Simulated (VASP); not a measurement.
# Ta5AlB2 (P4mm) in VASP: single point with PBE

Aim: the single point of Ta5AlB2 with PBE.

All numbers are computed with VASP 6.6.1; they aren't measurements. Logs are shortened: lines on timing, memory, paths and dates and some standing lists are left out, and cuts for length are marked.

### Step 1. The cell of the first run

The structure is tetragonal, space group P4mm (No. 99). Conventional cell: a = 6.266 Å, b = 6.266 Å, c = 3.250 Å, α = 90.00°, β = 90.00°, γ = 90.00°. Within 3.4 Å of Ta (site symmetry m) lie 4 B at 2.35 to 3.32 Å and 8 Ta at 2.73 to 3.25 Å and 2 Al at 2.73 to 2.75 Å. Within 3.6 Å of Ta (site symmetry 4mm) lie 10 Ta at 2.73 to 3.25 Å and 4 B at 3.24 Å. Within 3.6 Å of Al (site symmetry 4mm) lie 8 Ta at 2.73 to 2.75 Å and 2 Al at 3.25 Å and 4 B at 3.25 Å. B (site symmetry 2mm) has 4 Ta at 2.35 Å within 3.1 Å.

The cell was generated, and may not be a known phase.

### Step 2. Single point, PBE

INCAR reads:

```
SYSTEM = Ta5AlB2
PREC = Accurate
ENCUT = 500
EDIFF = 1E-6
ISMEAR = 0
SIGMA = 0.2
LREAL = .False.
LASPH = .True.
NELM = 120
ALGO = Normal
ISIF = 2
LWAVE = .False.
LCHARG = .False.
GGA = PE
NBANDS = 42
GGA_COMPAT = .False.
```

KPOINTS reads:

```
regular mesh
0
Gamma
  3 3 5
  0 0 0
```

POSCAR reads:

```
Ta5AlB2
1.0
    6.2657952459      0.0000000000      0.0000000000
    0.0000000000      6.2657952459      0.0000000000
    0.0000000000      0.0000000000      3.2496468438
Ta Al B
5 1 2
Direct
    0.7509691757      0.7509691757      0.8597124944
    0.2490308243      0.2490308243      0.8597124944
    0.2490308243      0.7509691757      0.8597124944
    0.7509691757      0.2490308243      0.8597124944
    0.5000000000      0.5000000000      0.3473095814
    0.0000000000      0.0000000000      0.3644092832
    0.5000000000      0.0000000000      1.0970174839
    0.0000000000      0.5000000000      1.0970174839
```

Potentials or basis: VASP PAW PBE potentials, release 64 (Ta_pv, Al, B).

Launch:

```
$ cat potpaw_PBE.64/Ta_pv/POTCAR potpaw_PBE.64/Al/POTCAR potpaw_PBE.64/B/POTCAR > POTCAR
$ mpirun -np 1 vasp_std > vasp.out
```

OUTCAR:

```text
SYSTEM = Ta5AlB2
   PREC = Accurate
   ENCUT = 500
   EDIFF = 1E-6
   ISMEAR = 0
   LREAL = .False.
   LASPH = .True.
   NELM = 120
   ISIF = 2
   GGA = PE

 ion  position               nearest neighbor table
   1  0.751  0.751  0.860-   7 2.35   8 2.35   5 2.73   6 2.73   6 2.75   5 2.78   4 3.12   3 3.12
                             4 3.15   3 3.15
   2  0.249  0.249  0.860-   7 2.35   8 2.35   5 2.73   6 2.73   6 2.75   5 2.78   4 3.12   3 3.12
                             4 3.15   3 3.15
   3  0.249  0.751  0.860-   7 2.35   8 2.35   5 2.73   6 2.73   6 2.75   5 2.78   2 3.12   1 3.12
                             1 3.15   2 3.15
   4  0.751  0.249  0.860-   7 2.35   8 2.35   5 2.73   6 2.73   6 2.75   5 2.78   2 3.12   1 3.12
                             1 3.15   2 3.15
   5  0.500  0.500  0.347-   1 2.73   2 2.73   3 2.73   4 2.73   1 2.78   2 2.78   3 2.78   4 2.78

   6  0.000  0.000  0.364-   1 2.73   2 2.73   3 2.73   4 2.73   1 2.75   2 2.75   3 2.75   4 2.75

   7  0.500  0.000  0.097-   1 2.35   2 2.35   3 2.35   4 2.35
   8  0.000  0.500  0.097-   1 2.35   2 2.35   3 2.35   4 2.35

  LATTYP: Found a simple tetragonal cell.
 ALAT       =     6.2657952459
 C/A-ratio  =     0.5186327858

  Lattice vectors:

 A1 = (   6.2657952459,   0.0000000000,   0.0000000000)
 A2 = (   0.0000000000,   6.2657952459,   0.0000000000)
 A3 = (   0.0000000000,   0.0000000000,   3.2496468438)

Analysis of symmetry for initial positions (statically):
=====================================================================
 Subroutine PRICEL returns:
 Original cell was already a primitive cell.

 Routine SETGRP: Setting up the symmetry group for a
 simple tetragonal supercell.

 Subroutine GETGRP returns: Found  8 space group operations
 (whereof  8 operations were pure point group operations)
 out of a pool of 16 trial point group operations.

The static configuration has the point symmetry C_4v.

Analysis of symmetry for dynamics (positions and initial velocities):
=====================================================================
 Subroutine PRICEL returns:
 Original cell was already a primitive cell.

 Routine SETGRP: Setting up the symmetry group for a
 simple tetragonal supercell.

 Subroutine GETGRP returns: Found  8 space group operations
 (whereof  8 operations were pure point group operations)
 out of a pool of 16 trial point group operations.

The dynamic configuration has the point symmetry C_4v.
[... 99 lines left out ...]
   IBRION =     -1    ionic relax: 0-MD 1-quasi-New 2-CG
   NFREE  =      0    steps in history (QN), initial steepest desc. (CG)
   ISIF   =      2    stress and relaxation
   ISYM   =      2    0-nonsym 1-usesym 2-fastsym
   POTIM  = 0.5000    time-step for ionic-motion
   TEBEG  =    0.0;   TEEND  =   0.0 temperature during run
   PSTRESS=    0.0 pullay stress
   NELECT =      64.0000    total number of electrons
   NUPDOWN=      -1.0000    fix difference up-down
   EMIN   =  10.00;   EMAX   =-10.00  energy-range for DOS
   EFERMI =   0.00;   METHOD = LEGACY
   ISMEAR =     0;   SIGMA  =   0.20  broadening in eV -4-tet -1-fermi 0-gaus
   EFERMI_NEDOS =   21; number of points for ismear=-14 and -15
   IALGO  =     38    algorithm
   IMIX   =      4    mixing-type and parameters
     AMIX     =   0.40;   BMIX     =  1.00
     AMIX_MAG =   1.60;   BMIX_MAG =  1.00
  volume/ion in A,a.u.               =      15.95       107.62
  Fermi-wavevector in a.u.,A,eV,Ry     =   1.300784  2.458126 23.021601  1.692040
  Thomas-Fermi vector in A             =   2.431961
   LORBIT       =      0    0 simple, 1 ext, 2 COOP (PROOUT), +10 PAW based schemes
   GGA     = PE    functional components
   LHFCALC =     F    Hartree Fock is set to
   AEXX    =    0.0000 exact exchange contribution
   IVDW    =     0    specifies the selected vdW correction
   LEPSILON=     F    determine dielectric tensor
   LRPA    =     F    only Hartree local field effects (RPA)
 non-spin polarized calculation
 Gauss-broadening in eV      SIGMA  =   0.20
  energy-cutoff  :      500.00
  volume of cell :      127.58
 maximum number of plane-waves:      3260
 NGX is ok and might be reduce to    48

 number of electron      64.0000002 magnetization

 Free energy of the ion-electron system (eV)
  ---------------------------------------------------
  ext. energy  EPLUGINS =         0.00000000
  ---------------------------------------------------
  free energy    TOTEN  =       -73.41522405 eV

  energy without entropy =      -73.32569339  energy(sigma->0) =      -73.37045872

 E-fermi :   5.6189     XC(G=0): -11.8966

 val. band max:        5.5885236538   @ k =   0.0000   0.0000   0.0000
 cond. band min:       5.6880900451   @ k =   0.3333   0.3333   0.2000
 fundamental gap:      0.0995663913
 Fermi energy:         5.6189039744

 k-point     1 :       0.0000    0.0000    0.0000
  band No.  band energies     occupation
      1     -28.8938      2.00000
      2     -28.8938      2.00000
      3     -28.7546      2.00000
      4     -28.7000      2.00000
      5     -28.5959      2.00000
      6     -28.4722      2.00000
[... 394 lines left out ...]
     41       8.8509      0.00000
     42       9.8626      0.00000

------------------------ aborting loop because EDIFF is reached ----------------------------------------

  FORCE on cell =-STRESS in cart. coord.  units (eV):
  Direction    XX          YY          ZZ          XY          YZ          ZX
  --------------------------------------------------------------------------------------
  -------------------------------------------------------------------------------------
  Total        0.6895184      0.6895184      0.4663964      0.0000000      0.0000000     -0.0000000
  in kB        8.6590032      8.6590032      5.8570261      0.0000000      0.0000000     -0.0000000
  external PRESSURE =       7.7250108 kB  Pullay stress =       0.0000000 kB

 VOLUME and BASIS-vectors are now :
 -----------------------------------------------------------------------------
  energy-cutoff  :      500.00
  volume of cell :      127.58
      direct lattice vectors                 reciprocal lattice vectors
     6.265795246  0.000000000  0.000000000     0.159596661  0.000000000  0.000000000
     0.000000000  6.265795246  0.000000000     0.000000000  0.159596661  0.000000000
     0.000000000  0.000000000  3.249646844     0.000000000  0.000000000  0.307725746

 POSITION                                       TOTAL-FORCE (eV/Angst)
 -----------------------------------------------------------------------------------
      4.70542      4.70542      2.79376         0.017282      0.017282     -0.024003
      1.56038      1.56038      2.79376        -0.017282     -0.017282     -0.024003
      1.56038      4.70542      2.79376        -0.017282      0.017282     -0.024003
      4.70542      1.56038      2.79376         0.017282     -0.017282     -0.024003
      3.13290      3.13290      1.12863        -0.000000      0.000000      0.018235
      0.00000      0.00000      1.18420         0.000000      0.000000     -0.035419
      3.13290      0.00000      0.31527        -0.000000      0.000000      0.056597
      0.00000      3.13290      0.31527        -0.000000      0.000000      0.056597
 -----------------------------------------------------------------------------------
    total drift:                                0.000000      0.000000     -0.000932

  FREE ENERGIE OF THE ION-ELECTRON SYSTEM (eV)
  ---------------------------------------------------
  free  energy   TOTEN  =       -73.4152240505 eV

  energy  without entropy=      -73.3256933881  energy(sigma->0) =      -73.37045872
```

OSZICAR:

```text
N       E                     dE             d eps       ncg     rms          rms(c)
DAV:   1     0.561766507841E+03    0.56177E+03   -0.33206E+04   756   0.148E+03
DAV:   2    -0.507529220581E+02   -0.61252E+03   -0.59061E+03   846   0.429E+02
DAV:   3    -0.777833403466E+02   -0.27030E+02   -0.25817E+02   982   0.802E+01
DAV:   4    -0.784340637731E+02   -0.65072E+00   -0.64455E+00   904   0.116E+01
DAV:   5    -0.784545973603E+02   -0.20534E-01   -0.20510E-01   992   0.178E+00    0.329E+01
DAV:   6    -0.738445248991E+02    0.46101E+01   -0.18181E+01   970   0.201E+01    0.150E+01
DAV:   7    -0.734661348545E+02    0.37839E+00   -0.18204E+00   926   0.681E+00    0.525E+00
DAV:   8    -0.734223124030E+02    0.43822E-01   -0.24357E-01   976   0.254E+00    0.920E-01
DAV:   9    -0.734163061753E+02    0.60062E-02   -0.55951E-02   998   0.135E+00    0.494E-01
DAV:  10    -0.734150861445E+02    0.12200E-02   -0.84611E-03   902   0.545E-01    0.212E-01
DAV:  11    -0.734152453320E+02   -0.15919E-03   -0.14035E-03   916   0.190E-01    0.608E-02
DAV:  12    -0.734152219145E+02    0.23417E-04   -0.14351E-04   904   0.759E-02    0.344E-02
DAV:  13    -0.734152245792E+02   -0.26647E-05   -0.16353E-05   928   0.227E-02    0.603E-03
DAV:  14    -0.734152240505E+02    0.52869E-06   -0.28829E-06   768   0.105E-02
   1 F= -.73415224E+02 E0= -.73370459E+02  d E =-.895307E-01
```

stdout:

```text
POSCAR found type information on POSCAR TaAlB
 POSCAR found :  3 types and       8 ions
 scaLAPACK will be used
 LDA part: xc-table for (Slater+PW92), standard interpolation
 POSCAR, INCAR and KPOINTS ok, starting setup
 FFT: planning ... GRIDC
 FFT: planning ... GRID_SOFT
 FFT: planning ... GRID
 WAVECAR not read
 entering main loop
```

Wall time 49 s (1 thread of Intel Xeon 8481C, shared host); peak memory 0.24 GiB.

What came out:

| Item | Value |
| --- | --- |
| Free energy | -73.4152 eV |
| Pressure | 0.8 GPa |
| Largest force | 0.057 eV/Å |
| Band gap on the k mesh | zero (bands 32 and 33 overlap by 0.26 eV) |

Forces on the atoms (eV/Å):
```
Ta   0.017  0.017 -0.024
Ta  -0.017 -0.017 -0.024
Ta  -0.017  0.017 -0.024
Ta   0.017 -0.017 -0.024
Ta   0.000  0.000  0.018
Al   0.000  0.000 -0.035
B    0.000  0.000  0.057
B    0.000  0.000  0.057
```

Caveat: the k points lie up to 0.39 Å⁻¹ apart; spin-orbit coupling is left out, which moves the levels of the heavy elements.

The gap in the log of VASP goes by the Fermi energy; the results here count the filled bands.